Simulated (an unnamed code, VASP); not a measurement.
**Two plane-wave programs on SnS2**

```
S Sn
1.0
     3.66851    0.00000    0.00000
    -1.83425    3.17702    0.00000
     0.00000    0.00000   29.61059
S Sn
6 3
Cartesian
  0.0000 0.0000 7.5000
  0.0000 2.1180 10.4579
  0.0000 0.0000 13.3263
  1.8343 1.0590 16.2842
  0.0000 0.0000 19.1527
  0.0000 2.1180 22.1106
  1.8343 1.0590 8.9803
  0.0000 2.1180 14.8067
  1.8343 1.0590 20.6330
```

Alike in both runs: task single point; functional PBE; dispersion D3(BJ); k mesh 9 × 9 × 1; occupations gaussian, width 0.05 eV; no spin polarisation.

```csv
,VASP,unnamed code
version,VASP 6.6.1,unnamed code
potentials or method,"VASP PAW PBE potentials, release 64 (S, Sn_d), cutoff 520 eV","scalar-relativistic, plane waves, PAW"
valence electrons in the cell,78,78
```

```csv
,VASP,unnamed code,unnamed code less VASP
gap on the k mesh at the Fermi level (eV),1.39,1.38,-0.008
least direct gap on the mesh (eV),1.63,1.63,+0.001
rms of the force components (eV/Å),0.009,0.011,+0.0014
```

Cost of the runs:

|  | VASP | unnamed code |
| --- | --- | --- |
| wall time | not given | 12 s |
| run on | 1 core | 1 thread |
| processor | AMD EPYC 7R13 (Zen 3) | Intel Xeon 6975P-C (Granite Rapids) |
| launch command | `mpirun -np 1 vasp_std > vasp.out` | `dft run input.yaml --threads 1 --pin off --max-ram 2560MiB --backend cpu --events-out ev --progress --plain --runs-dir out` |

Each time is that of a single run on a host shared with other jobs, which can slow it. A time includes anything else that the run computed. The unnamed code was a development build. These times show the scale of the cost.
